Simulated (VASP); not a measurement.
Input of a VASP 6.6.1 run:

File INCAR:

```
PREC = Accurate
ENCUT = 400
EDIFF = 1E-6
ISMEAR = 0
SIGMA = 0.04
LREAL = False
LASPH = True
NELM = 120
ALGO = Normal
ISIF = 2
LWAVE = False
LCHARG = False
LDIPOL = True
IDIPOL = 3
DIPOL = 0.5 0.5 0.378
GGA = PS
IVDW = 13
NBANDS = 18
GGA_COMPAT = False
NELMDL = -8
```

Contents of KPOINTS:

```
regular mesh
0
Gamma
  12 12 1
```

POSCAR

```
TaS2
1.0
    3.2376258951      0.0000000000      0.0000000000
   -1.6188129476      2.8038662731      0.0000000000
    0.0000000000      0.0000000000     24.5200000000
S Ta
2 1
Direct
    0.6666666667      0.3333333333      0.3134689276
    0.6666666667      0.3333333333      0.4419803749
    0.3333333333      0.6666666667      0.3778221937
```

Potentials or basis: VASP PAW PBE potentials, release 64 (S, Ta_pv).

The run is started by

```bash
$ cat potpaw_PBE.64/S/POTCAR potpaw_PBE.64/Ta_pv/POTCAR > POTCAR
$ mpirun -np 1 vasp_std > vasp.out
```

(1) What does it give for the largest force?

(2) Predict the dispersion energy per atom.

Answers

(1) 0.061 eV/Å.

(2) -0.127 eV.

Caveat: the PAW data sets were made with another functional, which shifts forces and pressure a little.

Time and hardware: the PBEsol+D4 single point behind this (3 atoms in its input) took 61 s of wall time on one MPI rank of AMD EPYC 9R45 (Zen 5). The host was shared with other jobs.
